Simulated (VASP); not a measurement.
Write the native input for VASP 6.6.1 that does the following.

```
Task                   : single point
Functional             : LDA
Potentials or basis    : VASP PAW LDA potentials, release 64 (Mg, S)
Cutoff                 : 600 eV
k mesh                 : 6 × 6 × 6
Occupations            : gaussian, width 0.01 eV
Spin                   : no spin polarisation
Dipole correction      : no
Further INCAR settings : ALGO = Normal; EDIFF = 1e-06; NBANDS = 11
```

The structure of MgS lies in POSCAR:

```
MgS
1.0
    0.0157157062      2.5751248803      2.5598232082
    2.5751248803      0.0157157062      2.5598232082
    2.5908405865      2.5908405865      0.0000000000
Mg S
1 1
Direct
    0.0000000000      0.0000000000      0.0000000000
    0.5000000000      0.5000000000      0.5000000000
```

These files were run (other wordings do the same):

INCAR

```
  ALGO = Normal
  EDIFF = 1E-6
  ENCUT = 600
  GGA_COMPAT = False
  ISIF = 2
  ISMEAR = 0
  LASPH = True
  LCHARG = False
  LREAL = False
  LWAVE = False
  NBANDS = 11
  NELM = 120
  PREC = Accurate
  SIGMA = 0.01
```

KPOINTS

```
k-points
0
Gamma
  6 6 6
```

Potentials or basis: VASP PAW LDA potentials, release 64 (Mg, S).

Command:

```sh
$ cat potpaw_LDA.64/Mg/POTCAR potpaw_LDA.64/S/POTCAR > POTCAR
$ mpirun -np 1 vasp_std > vasp.out
```

Results of the run:

```json
{
  "Pressure": "-1.0 GPa",
  "Band gap on the k mesh": "2.54 eV (least direct gap 3.72 eV)"
}
```

Run time: 21 s on 1 thread of Intel(R) Xeon(R) Processor (Emerald Rapids), on a shared host, peak memory 0.16 GiB.
